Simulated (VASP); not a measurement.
Write the native input for VASP 6.6.1 that does the following.

```yaml
Task: single point
Functional: PBE
Potentials_or_basis: VASP PAW PBE potentials, release 64 (Ta_pv, N)
Cutoff: 520 eV
k_mesh: 9 × 9 × 8
Occupations: gaussian, width 0.15 eV
Spin: no spin polarisation
Dipole_correction: no
Further_INCAR_settings: ALGO = Normal; EDIFF = 1e-06; NBANDS = 50
```

The structure of Ta2N lies in POSCAR:

```
Ta2N
1.0
    5.4639445277      0.0000000000      0.0000000000
   -2.7319722638      4.7319147659      0.0000000000
    0.0000000000      0.0000000000      4.6875180103
Ta N
6 3
Direct
    0.6200274626      0.6200274626      0.7528547364
    0.0000000000      0.3799725374      0.7528547364
    0.3799725374      0.0000000000      0.7528547364
    0.3799725374      0.3799725374      0.2471452636
    0.0000000000      0.6200274626      0.2471452636
    0.6200274626      0.0000000000      0.2471452636
    0.6666666667      0.3333333333      0.5000000000
    0.3333333333      0.6666666667      0.5000000000
    0.0000000000      0.0000000000      0.0000000000
```

This cell differs from its parent crystal: atoms shifted along a free coordinate, c/a of the conventional cell at fixed volume 0.8579.

These files were run (other wordings do the same):

INCAR

```
SYSTEM = Ta2N
PREC = Accurate
ENCUT = 520
EDIFF = 1E-6
ISMEAR = 0
SIGMA = 0.15
LREAL = .FALSE.
LASPH = .TRUE.
NELM = 100
ALGO = Normal
ISIF = 2
LWAVE = .FALSE.
LCHARG = .FALSE.
GGA = PE
NBANDS = 50
```

KPOINTS

```
regular mesh
0
G
  9 9 8
  0 0 0
```

Potentials or basis: VASP PAW PBE potentials, release 64 (Ta_pv, N).

Launch:

```sh
$ cat potpaw_PBE.64/Ta_pv/POTCAR potpaw_PBE.64/N/POTCAR > POTCAR
$ mpirun -np 1 vasp_std > vasp.out
```

It gave:

```
Pressure               : 17.7 GPa
Largest force          : 5.756 eV/Å
Band gap on the k mesh : zero (an odd number of electrons rules out a gap without spin polarisation)
```

Caveat: the stress differs along the axes, from 11 to 32 GPa; spin-orbit coupling is left out, which moves the levels of the heavy elements; forces of over 1 eV/Å act on the atoms, so gaps and moduli don't describe the material at rest.

It took 13 min on 1 thread of Intel Xeon 8259CL, with other jobs on the host, peak memory 0.45 GiB.
